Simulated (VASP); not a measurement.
# Ru in VASP: a series of runs

The runs below take Ru through relaxation of cell and atoms, single point, with PBE.

All numbers are computed with VASP 6.6.1; they aren't measurements. Logs are shortened: lines on timing, memory, paths and dates and some standing lists are left out, and cuts for length are marked.

## 1. The cell of the first run

The cell holds a slab with vacuum, 1 atom: a = 2.379 Å, b = 2.379 Å, c = 23.800 Å, α = 90.00°, β = 90.00°, γ = 90.00°.

## 2. Relaxation of cell and atoms, PBE

Contents of INCAR:

```
SYSTEM = Ru
ALGO     = Normal         ! electronic algorithm
DIPOL    = 0.5 0.5 0.462
EDIFF    = 1E-7           ! SCF threshold, eV
EDIFFG   = -0.01          ! ionic threshold
ENCUT    = 500            ! plane-wave cutoff, eV
GGA      = PE             ! functional
GGA_COMPAT= .False.      
IBRION   = 2              ! ionic algorithm
IDIPOL   = 3            
ISIF     = 3              ! what is computed and relaxed
ISMEAR   = -1             ! smearing method
LASPH    = .True.         ! aspherical terms in the spheres
LCHARG   = .False.        ! write CHGCAR
LDIPOL   = .True.       
LREAL    = .False.        ! projectors in reciprocal space
LWAVE    = .False.        ! write WAVECAR
NELM     = 120            ! most SCF steps
NELMDL   = -8           
NELMIN   = 4            
NSW      = 32             ! ionic steps
PREC     = Accurate       ! precision mode
SIGMA    = 0.02           ! smearing width, eV
```

Contents of KPOINTS:

```
k-points
0
Gamma
  14 14 1
  0 0 0
```

Contents of POSCAR:

```
Ru
1.0
    2.3788461783      0.0000000000      0.0000000000
    0.0000000000      2.3788461783      0.0000000000
    0.0000000000      0.0000000000     23.8000000000
Ru
1
Direct
    0.0000000000      0.0000000000      0.4621848740
```

Potentials or basis: VASP PAW PBE potentials, release 64 (Ru_pv).

Command:

```bash
$ cat potpaw_PBE.64/Ru_pv/POTCAR > POTCAR
$ mpirun -np 1 vasp_std > vasp.out
```

OUTCAR:

```text
SYSTEM = Ru
   EDIFF = 1E-7
   EDIFFG = -0.01
   ENCUT = 500
   GGA = PE
   IBRION = 2
   ISIF = 3
   ISMEAR = -1
   LASPH = .True.
   LREAL = .False.
   NELM = 120
   NELMDL = -8
   NELMIN = 4
   NSW = 32
   PREC = Accurate

 ion  position               nearest neighbor table
   1  0.000  0.000  0.462-

  LATTYP: Found a simple tetragonal cell.
 ALAT       =     2.3788461783
 C/A-ratio  =    10.0048503418

  Lattice vectors:

 A1 = (   2.3788461783,   0.0000000000,   0.0000000000)
 A2 = (   0.0000000000,   2.3788461783,   0.0000000000)
 A3 = (   0.0000000000,   0.0000000000,  23.8000000000)

Analysis of symmetry for initial positions (statically):
=====================================================================
 Subroutine PRICEL returns:
 Original cell was already a primitive cell.

 Routine SETGRP: Setting up the symmetry group for a
 simple tetragonal supercell.

 Subroutine GETGRP returns: Found 16 space group operations
 (whereof  8 operations were pure point group operations)
 out of a pool of 16 trial point group operations.

The static configuration has the point symmetry C_4v.
 The point group associated with its full space group is D_4h.

Analysis of symmetry for dynamics (positions and initial velocities):
=====================================================================
 Subroutine PRICEL returns:
 Original cell was already a primitive cell.

 Routine SETGRP: Setting up the symmetry group for a
 simple tetragonal supercell.

 Subroutine GETGRP returns: Found 16 space group operations
 (whereof  8 operations were pure point group operations)
 out of a pool of 16 trial point group operations.

The dynamic configuration has the point symmetry C_4v.
 The point group associated with its full space group is D_4h.

 Subroutine INISYM returns: Found 16 space group operations
 (whereof  8 operations are pure point group operations),
 and found     1 'primitive' translations

----------------------------------------------------------------------------------------

                                     Primitive cell

  volume of cell :     134.6820

  direct lattice vectors                    reciprocal lattice vectors
     2.378846178  0.000000000  0.000000000     0.420371863  0.000000000  0.000000000
     0.000000000  2.378846178  0.000000000     0.000000000  0.420371863  0.000000000
     0.000000000  0.000000000 23.800000000     0.000000000  0.000000000  0.042016807

  length of vectors
     2.378846178  2.378846178 23.800000000     0.420371863  0.420371863  0.042016807

  position of ions in fractional coordinates (direct lattice)
     0.000000000  0.000000000  0.462184874

  ion indices of the primitive-cell ions
   primitive index   ion index
                 1           1

----------------------------------------------------------------------------------------

 KPOINTS: k-points

Automatic generation of k-mesh.
 Grid dimensions read from file:
 generate k-points for:   14   14    1

 Generating k-lattice:

  Cartesian coordinates                     Fractional coordinates (reciprocal lattice)
     0.030026562  0.000000000  0.000000000     0.071428571  0.000000000  0.000000000
     0.000000000  0.030026562  0.000000000     0.000000000  0.071428571  0.000000000
     0.000000000  0.000000000  0.042016807     0.000000000  0.000000000  1.000000000

  Length of vectors
     0.030026562  0.030026562  0.042016807

  Shift w.r.t. Gamma in fractional coordinates (k-lattice)
     0.000000000  0.000000000  0.000000000

 Subroutine IBZKPT returns following result:
 ===========================================

 Found     36 irreducible k-points:

 Following reciprocal coordinates:
            Coordinates               Weight
  0.000000  0.000000  0.000000      1.000000
  0.071429  0.000000  0.000000      4.000000
  0.142857  0.000000  0.000000      4.000000
  0.214286  0.000000  0.000000      4.000000
  0.285714  0.000000  0.000000      4.000000
  0.357143  0.000000  0.000000      4.000000
[... 16 lines left out ...]
  0.285714  0.214286  0.000000      8.000000
  0.357143  0.214286  0.000000      8.000000
 [... further k-points ...]
   k-points           NKPTS =     36   k-points in BZ     NKDIM =     36   number of bands    NBANDS=     11
   number of dos      NEDOS =    301   number of ions     NIONS =      1
   total plane-waves  NPLWV =  58320
   dimension x,y,z NGX =    18 NGY =   18 NGZ =  180
   dimension x,y,z NGXF=    36 NGYF=   36 NGZF=  360
   ions per type =               1
   NGX,Y,Z   is equivalent  to a cutoff of  12.58, 12.58, 12.57 a.u.
   NGXF,Y,Z  is equivalent  to a cutoff of  25.16, 25.16, 25.15 a.u.
 SYSTEM =  Ru
   PREC   = accura    normal or accurate (medium, high low for compatibility)
   ISTART =      0    job   : 0-new  1-cont  2-samecut
   ICHARG =      2    charge: 1-file 2-atom 10-const
   ISPIN  =      1    spin polarized calculation?
   LNONCOLLINEAR =      F non collinear calculations
   LSORBIT =      F    spin-orbit coupling
   LASPH  =      T    aspherical Exc in radial PAW
   ENCUT  =  500.0 eV  36.75 Ry    6.06 a.u.   4.34  4.34 43.39*2*pi/ulx,y,z
   NELM   =    120;   NELMIN=  4; NELMDL= -8     # of ELM steps
   EDIFF  = 0.1E-06   stopping-criterion for ELM
   LREAL  =      F    real-space projection
   EDIFFG = -.1E-01   stopping-criterion for IOM
   NSW    =     32    number of steps for IOM
   IBRION =      2    ionic relax: 0-MD 1-quasi-New 2-CG
   NFREE  =      1    steps in history (QN), initial steepest desc. (CG)
   ISIF   =      3    stress and relaxation
   ISYM   =      2    0-nonsym 1-usesym 2-fastsym
   POTIM  = 0.5000    time-step for ionic-motion
   TEBEG  =    0.0;   TEEND  =   0.0 temperature during run
   PSTRESS=    0.0 pullay stress
   NELECT =      14.0000    total number of electrons
   NUPDOWN=      -1.0000    fix difference up-down
   EMIN   =  10.00;   EMAX   =-10.00  energy-range for DOS
   EFERMI =   0.00;   METHOD = LEGACY
   ISMEAR =    -1;   SIGMA  =   0.02  broadening in eV -4-tet -1-fermi 0-gaus
   EFERMI_NEDOS =   21; number of points for ismear=-14 and -15
   IALGO  =     38    algorithm
   IMIX   =      4    mixing-type and parameters
     AMIX     =   0.40;   BMIX     =  1.00
     AMIX_MAG =   1.60;   BMIX_MAG =  1.00
  volume/ion in A,a.u.               =     134.68       908.88
  Fermi-wavevector in a.u.,A,eV,Ry     =   0.769746  1.454610  8.061580  0.592509
  Thomas-Fermi vector in A             =   1.870801
   LORBIT       =      0    0 simple, 1 ext, 2 COOP (PROOUT), +10 PAW based schemes
   GGA     = PE    functional components
   LHFCALC =     F    Hartree Fock is set to
   AEXX    =    0.0000 exact exchange contribution
   IVDW    =     0    specifies the selected vdW correction
   LEPSILON=     F    determine dielectric tensor
   LRPA    =     F    only Hartree local field effects (RPA)
 conjugate gradient relaxation of ions
 non-spin polarized calculation
  energy-cutoff  :      500.00
  volume of cell :      134.68
 maximum number of plane-waves:      3467
 NGX is ok and might be reduce to    18
   NGX =  9   NGY =  9   NGZ = 87

 dipolmoment           0.000000      0.000000      0.000000 electrons x Angstroem

--------------------------------------- Ionic step        1  -------------------------------------------

 number of electron      13.9999998 magnetization

 Free energy of the ion-electron system (eV)
  ---------------------------------------------------
  ext. energy  EPLUGINS =         0.00000000
  ---------------------------------------------------
  free energy    TOTEN  =        -6.99204670 eV

  energy without entropy =       -6.98978984  energy(sigma->0) =       -6.99091827

------------------------ aborting loop because EDIFF is reached ----------------------------------------

  FORCE on cell =-STRESS in cart. coord.  units (eV):
  Direction    XX          YY          ZZ          XY          YZ          ZX
  --------------------------------------------------------------------------------------
  -------------------------------------------------------------------------------------
  Total        0.0371604      0.0371604     -0.0101164      0.0000000      0.0000000      0.0000000
  in kB        0.4420603      0.4420603     -0.1203441      0.0000000      0.0000000      0.0000000
  external PRESSURE =       0.2545922 kB  Pullay stress =       0.0000000 kB
[... 55 lines left out ...]
  energy  without entropy=       -6.9896726051  energy(sigma->0) =       -6.99080418

--------------------------------------- Ionic step        3  -------------------------------------------

 number of electron      13.9999998 magnetization

 dipolmoment          -0.000000      0.000000      0.000001 electrons x Angstroem

 Free energy of the ion-electron system (eV)
  ---------------------------------------------------
  ext. energy  EPLUGINS =         0.00000000
  ---------------------------------------------------
  free energy    TOTEN  =        -6.99206335 eV

  energy without entropy =       -6.98980516  energy(sigma->0) =       -6.99093425

 E-fermi :  -3.5194     XC(G=0):  -2.2262

 val. band max:       -3.5603557806   @ k =   0.2143   0.1429   0.0000
 cond. band min:      -3.4965530399   @ k =   0.3571   0.3571   0.0000
 fundamental gap:      0.0638027406
 Fermi energy:        -3.5193529245

 k-point     1 :       0.0000    0.0000    0.0000
  band No.  band energies     occupation
      1     -46.2180      2.00000
      2     -45.7309      2.00000
      3     -45.7309      2.00000
      4      -9.3963      2.00000
      5      -9.3443      2.00000
      6      -5.8987      2.00000
      7      -2.5938      0.00000
      8      -2.5295      0.00000
      9      -2.5295      0.00000
     10      -1.0531      0.00000
     11       1.5228      0.00000
[... 309 lines left out ...]
 k-point    24 :       0.3571    0.2143    0.0000
  band No.  band energies     occupation
      1     -46.9999      2.00000
      2     -46.2491      2.00000
      3     -45.9884      2.00000
      4      -7.0624      2.00000
      5      -6.6561      2.00000
      6      -5.5174      2.00000
      7      -4.2932      2.00000
      8      -3.8050      2.00000
      9      -0.6833      0.00000
     10       3.7730      0.00000
     11       5.9887      0.00000

 [... further k-points ...]

------------------------ aborting loop because EDIFF is reached ----------------------------------------

 vacuum level on the upper side and lower side of the slab       (xc-potential included)        -0.010        -0.010

  FORCE on cell =-STRESS in cart. coord.  units (eV):
  Direction    XX          YY          ZZ          XY          YZ          ZX
  --------------------------------------------------------------------------------------
  -------------------------------------------------------------------------------------
  Total       -0.0006160     -0.0006160     -0.0057019      0.0000000     -0.0000000      0.0000000
  in kB       -0.0073222     -0.0073222     -0.0677726      0.0000000     -0.0000000      0.0000000
  external PRESSURE =      -0.0274723 kB  Pullay stress =       0.0000000 kB

 VOLUME and BASIS-vectors are now :
 -----------------------------------------------------------------------------
  energy-cutoff  :      500.00
  volume of cell :      134.80
      direct lattice vectors                 reciprocal lattice vectors
     2.380010931  0.000000000  0.000000000     0.420166137  0.000000000  0.000000000
     0.000000000  2.380010931  0.000000000     0.000000000  0.420166137  0.000000000
    -0.000000000  0.000000000 23.796827603     0.000000000  0.000000000  0.042022408
[... 7 lines left out ...]
  FREE ENERGIE OF THE ION-ELECTRON SYSTEM (eV)
  ---------------------------------------------------
  free  energy   TOTEN  =        -6.9920633503 eV

  energy  without entropy=       -6.9898051572  energy(sigma->0) =       -6.99093425

 reached required accuracy - stopping structural energy minimisation

 vacuum level on the upper side and lower side of the slab         1.890         1.890
```

Run time: 83 s. Hardware: 1 thread of Intel Xeon 8481C, shared host; peak memory 0.26 GiB.

Results:

| Quantity | Value |
| --- | --- |
| Free energy | -6.9921 eV |
| Relaxed cell | a = 2.380 Å, b = 2.380 Å, c = 23.797 Å, α = 90.00°, β = 90.00°, γ = 90.00° |
| Space group after relaxing (to 0.1 Å) | P4/mmm (No. 123) |
| Energy gained by relaxing | 0.0 meV/atom |
| Ionic steps | 3 |
| Band gap on the k mesh | zero (bands 7 and 8 overlap by 1.80 eV) |

Final structure:
```
Ru
1.0
     2.38001    0.00000    0.00000
     0.00000    2.38001    0.00000
     0.00000    0.00000   23.79683
Ru
1
Direct
  0.00000 0.00000 0.46218
```

## 3. Single point, PBE

Contents of INCAR:

```
SYSTEM = Ru
ALGO     = Normal         ! electronic algorithm
DIPOL    = 0.5 0.5 0.462
EDIFF    = 1E-6           ! SCF threshold, eV
ENCUT    = 400            ! plane-wave cutoff, eV
GGA      = PE             ! functional
GGA_COMPAT= .False.      
IDIPOL   = 3            
ISIF     = 2              ! what is computed and relaxed
ISMEAR   = -1             ! smearing method
LASPH    = .True.         ! aspherical terms in the spheres
LCHARG   = .True.         ! write CHGCAR
LDIPOL   = .True.       
LELF     = .True.         ! ELF
LREAL    = .False.        ! projectors in reciprocal space
LVACPOTAV= .True.       
LVHAR    = .True.       
LWAVE    = .False.        ! write WAVECAR
NBANDS   = 13             ! bands
NELM     = 120            ! most SCF steps
NELMDL   = -8           
PREC     = Accurate       ! precision mode
SIGMA    = 0.02           ! smearing width, eV
```

KPOINTS is that of step 2.

POSCAR is that of step 2.

Potentials or basis: VASP PAW PBE potentials, release 64 (Ru_pv).

Command:

```bash
$ cat potpaw_PBE.64/Ru_pv/POTCAR > POTCAR
$ mpirun -np 1 vasp_std > vasp.out
```

Wall time 90 s (1 thread of Intel Xeon 8481C, shared host); peak memory 0.2 GiB.

Results (log left out):

```
Free energy            : -6.9906 eV
Band gap on the k mesh : zero (bands 7 and 8 overlap by 1.80 eV)
```

Levels at points of the mesh, in eV from the Fermi level:
```csv
k point,band 3,band 4,band 5,band 6,band 7,band 8,band 9,band 10,band 11,band 12
"(0.00, 0.00, 0.00)",-42.21,-5.88,-5.84,-2.39,0.92,0.99,0.99,2.47,5.08,5.45
"(0.50, 0.00, 0.00)",-42.06,-4.52,-4.17,-0.70,-0.20,1.50,2.59,7.50,8.99,10.36
"(0.50, 0.50, 0.00)",-42.32,-6.49,-2.80,-2.80,0.70,4.84,9.91,9.91,11.04,12.23
```

## 4. Single point, PBE

This run uses another cell than the first one.

Contents of INCAR:

```
ALGO     = Normal         # electronic algorithm
DIPOL    = 0.5 0.5 0.500
EDIFF    = 1E-6           # SCF threshold, eV
ENCUT    = 400            # plane-wave cutoff, eV
GGA      = PE             # functional
GGA_COMPAT= F            
IDIPOL   = 3            
ISIF     = 2              # what is computed and relaxed
ISMEAR   = -1             # smearing method
LASPH    = T              # aspherical terms in the spheres
LCHARG   = F              # write CHGCAR
LDIPOL   = T            
LREAL    = F              # projectors in reciprocal space
LWAVE    = F              # write WAVECAR
NBANDS   = 13             # bands
NELM     = 120            # most SCF steps
NELMDL   = -8           
PREC     = Accurate       # precision mode
SIGMA    = 0.02           # smearing width, eV
```

Contents of KPOINTS:

```
k-points
0
Gamma
  14 14 1
```

Contents of POSCAR:

```
Ru
1.0
    2.3788461783      0.0000000000      0.0000000000
    0.0000000000      2.3788461783      0.0000000000
    0.0000000000      0.0000000000     16.0000000000
Ru
1
Direct
    0.0000000000      0.0000000000      0.5000000000
```

Command:

```bash
$ cat potpaw_PBE.64/Ru_pv/POTCAR > POTCAR
$ mpirun -np 1 vasp_std > vasp.out
```

Run time: 30 s. Hardware: 1 thread of Intel Xeon 8481C, shared host; peak memory 0.18 GiB.

It converged, with:

* Free energy: -6.9909 eV
* Band gap on the k mesh: zero (bands 7 and 8 overlap by 1.80 eV)

Levels at points of the mesh, in eV from the Fermi level:
```csv
k point,band 3,band 4,band 5,band 6,band 7,band 8,band 9,band 10,band 11,band 12
"(0.00, 0.00, 0.00)",-42.21,-5.88,-5.84,-2.38,0.92,0.99,0.99,2.47,5.03,5.70
"(0.50, 0.00, 0.00)",-42.06,-4.52,-4.17,-0.70,-0.20,1.50,2.59,7.50,8.99,10.36
"(0.50, 0.50, 0.00)",-42.32,-6.49,-2.80,-2.80,0.70,4.84,9.91,9.91,11.04,12.23
```

## 5. Single point, PBE (plane stretched by 0.92)

Contents of INCAR:

```
SYSTEM = Ru
  PREC = Accurate
  ENCUT = 400
  EDIFF = 1E-6
  ISMEAR = -1
  SIGMA = 0.02
  LREAL = .False.
  LASPH = .True.
  NELM = 120
  ALGO = Normal
  ISIF = 2
  LWAVE = .False.
  LCHARG = .False.
  LDIPOL = .True.
  IDIPOL = 3
  DIPOL = 0.5 0.5 0.500
  GGA = PE
  NBANDS = 13
  GGA_COMPAT = .False.
  NELMDL = -8
```

Contents of KPOINTS:

```
regular mesh
0
Gamma
  16 16 1
  0 0 0
```

Contents of POSCAR:

```
Ru
1.0
    2.1885384840      0.0000000000      0.0000000000
    0.0000000000      2.1885384840      0.0000000000
    0.0000000000      0.0000000000     16.0000000000
Ru
1
Direct
    0.0000000000      0.0000000000      0.5000000000
```

Command:

```bash
$ cat potpaw_PBE.64/Ru_pv/POTCAR > POTCAR
$ mpirun -np 1 vasp_std > vasp.out
```

Run time: 34 s. Hardware: 1 thread of Intel Xeon 8481C, shared host; peak memory 0.17 GiB.

The run converged. Its results:

```yaml
Free_energy: -6.3057 eV
Band_gap_on_the_k_mesh: zero (bands 7 and 8 overlap by 2.72 eV)
```

Levels at points of the mesh, in eV from the Fermi level:
```csv
k point,band 4,band 5,band 6,band 7,band 8,band 9,band 10,band 11
"(0.00, 0.00, 0.00)",-7.91,-6.92,-3.38,0.43,1.55,1.55,3.75,4.93
"(0.50, 0.00, 0.00)",-5.86,-5.76,-0.94,-0.19,2.33,3.27,8.26,10.69
"(0.50, 0.50, 0.00)",-9.04,-3.90,-3.90,1.14,7.14,10.74,12.26,12.26
```

Caveat: the cell differs from its parent crystal (plane stretched by 0.92).

## 6. The runs side by side

| task | cell | k mesh | cutoff (eV) | gap on the mesh (eV) |
| --- | --- | --- | --- | --- |
| relaxation of cell and atoms | relaxed from a = 2.379, b = 2.379, c = 23.800 Å, 1 atom | 14 × 14 × 1 | 500 | none |
| single point | a = 2.379, b = 2.379, c = 23.800 Å, 1 atom | 14 × 14 × 1 | 400 | none |
| single point | a = 2.379, b = 2.379, c = 16.000 Å, 1 atom | 14 × 14 × 1 | 400 | none |
| single point | a = 2.189, b = 2.189, c = 16.000 Å, 1 atom | 16 × 16 × 1 | 400 | none |

Alike in all rows: level PBE; potentials or basis VASP PAW PBE potentials, release 64 (Ru_pv); no spin polarisation; smearing fermi-dirac 0.02 eV.

Absolute energies hang on the potentials; compare differences alone.

The gap in the log of VASP goes by the Fermi energy; the results here count the filled bands.